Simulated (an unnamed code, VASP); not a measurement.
## One calculation of HfN, two programs

```
Hf N
1.0
     0.00000    2.23555    2.23555
     2.23555    0.00000    2.23555
     2.23555    2.23555    0.00000
Hf N
1 1
Cartesian
  0.0000 0.0000 0.0000
  2.2356 2.2356 2.2356
```

Alike in both runs: task relaxation of cell and atoms; functional LDA; k mesh 16 × 16 × 16; occupations gaussian, width 0.1 eV; no spin polarisation.

```csv
,VASP,unnamed code
version,VASP 6.6.1,unnamed code
potentials or method,"VASP PAW LDA potentials, release 64 (Hf_pv, N)","scalar-relativistic, plane waves, PAW"
plane-wave cutoff (eV),600,420
valence electrons in the cell,15,31
```

VASP gave:

* gap on the k mesh at the Fermi level, each at its own relaxed structure (eV): none
* relaxed volume (Å³/atom): 11.10
* relaxed length of the cell vector where the two differ most in proportion (Å): 3.155

Task: What did the unnamed code give for the same quantities?

Result: gap on the k mesh at the Fermi level, each at its own relaxed structure (eV): none; relaxed volume (Å³/atom): 11.15; relaxed length of the cell vector where the two differ most in proportion (Å): 3.159.

LDA's correlation is that of Perdew and Zunger in VASP and of Perdew and Wang (1992) in the unnamed code. A gap of «none» marks a metal or a gap that the smearing closes. VASP's potentials hold 15 valence electrons a cell and the unnamed code's 31, so a difference there can come from the potentials and not from the codes.

Neither program's run includes spin-orbit coupling.

Time and hardware:

- unnamed code: 21 s of wall time on 1 thread of an Arm Neoverse V1, started by `dft run input.yaml --threads 1 --pin off --max-ram 3072MiB --backend cpu --events-out ev --progress --plain --runs-dir out`.

Each run was timed once on a shared host, so it is rough. The unnamed code's time covers its whole relaxation, of 4 steps. The unnamed code was a development build. These times show the scale of the cost.
